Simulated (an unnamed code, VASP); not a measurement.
# NiO in VASP and in the unnamed code

INCAR

```
SYSTEM = NiO
  ALGO = Normal
  EDIFF = 1E-6
  ENCUT = 520
  GGA = PE
  ISIF = 2
  ISMEAR = 0
  ISPIN = 2
  LASPH = .TRUE.
  LCHARG = .FALSE.
  LMAXMIX = 4
  LORBIT = 11
  LREAL = .FALSE.
  LWAVE = .FALSE.
  MAGMOM = 1.51 -1.51 0 0
  NBANDS = 28
  NELM = 150
  PREC = Accurate
  SIGMA = 0.05
```

The input KPOINTS:

```
k-points
0
G
  14 14 14
  0 0 0
```

File POSCAR:

```
NiO
1.0
    0.0000000000      2.1000444627      2.1000444627
    2.1000444627      0.0000000000      2.1000444627
    4.1844595844      2.0844151217     -2.0844151217
Ni O
2 2
Direct
    0.0000000000      0.0000000000      0.0000000000
    0.5000000000      0.0000000000      0.5000000000
    0.7500000025      0.4999999949      0.2500000076
    1.2499999975      0.5000000051      0.7499999924
```

Input for the unnamed code:

```yaml
crystal:
  lattice:
    - [0.0, 2.1000444627, 2.1000444627]
    - [2.1000444627, 0.0, 2.1000444627]
    - [4.1844595844, 2.0844151217, -2.0844151217]
  atoms:
    - { symbol: Ni, position: [0.0, 0.0, 0.0], spin: 1.51 }
    - { symbol: O, position: [0.7500000025, 0.4999999949, 0.2500000076] }
    - { symbol: Ni, position: [0.5, 0.0, 0.5], spin: -1.51 }
    - { symbol: O, position: [1.2499999975, 0.5000000051, 0.7499999924] }
basis:
  ecutwfc: 420
  ecutrho_ratio: 4
kpoints:
  mp_grid: { grid: [14, 14, 14] }
  band_path: { path: [VBM, CBM], npoints: 2 }
hamiltonian:
  xc: pbe
scf:
  occupations: { method: gaussian, width: 0.05 }
  lower_state_search: "off"
output:
  forces: true
  stress: true
  eigenvalues: true
  populations: true
magnetization:
  spin_polarized: true
checkpoint:
  read: start.run
  write: ck
  compress: false
  write_wavefunctions: false
  write_every: 100000
```

Alike in both runs: task single point; functional PBE; k mesh 14 × 14 × 14; occupations gaussian, width 0.05 eV; collinear spin.

|  | VASP | unnamed code |
| --- | --- | --- |
| version | VASP 6.6.1 | unnamed code |
| potentials or method | VASP PAW PBE potentials, release 64 (Ni, O) | scalar-relativistic, plane waves, PAW |
| plane-wave cutoff (eV) | 520 | 420 |
| valence electrons in the cell | 32 | 48 |

|  | VASP | unnamed code | unnamed code less VASP |
| --- | --- | --- | --- |
| gap on the k mesh at the Fermi level (eV) | 0.92 | 0.94 | +0.028 |
| least direct gap on the mesh (eV) | 1.12 | 1.13 | +0.014 |
| pressure (GPa) | -0.3 | 0.0 | +0.27 |
| net moment per atom (μB) | 0.00 | 0.00 | 0.000 |
| size of the moment on the site where the two differ most (μB) | 1.35 | 1.37 | +0.021 |

Site moments also hang on the region over which each program counts them. The functional is the same, so the differences come from potentials, cutoffs and numerics. VASP's potentials hold 32 valence electrons a cell and the unnamed code's 48, so a difference there can come from the potentials and not from the codes. The unnamed code's warnings: stability check not made.

How long it took:

|  | VASP | unnamed code |
| --- | --- | --- |
| wall time | not given | 39 s |
| run on | 1 core | 2 threads |
| processor | Intel Xeon 6975P-C (Granite Rapids) | Intel Xeon Platinum 8488C (Sapphire Rapids) |
| launch command | `mpirun -np 1 vasp_std > vasp.out` | `dft run input.yaml --threads 2 --pin off --max-ram 5120MiB --backend cpu --events-out ev --progress --plain --runs-dir out` |

Each run was timed once on a shared host, so it is rough. A time includes anything else that the run computed. The unnamed code was a development build. These times show the scale of the cost.
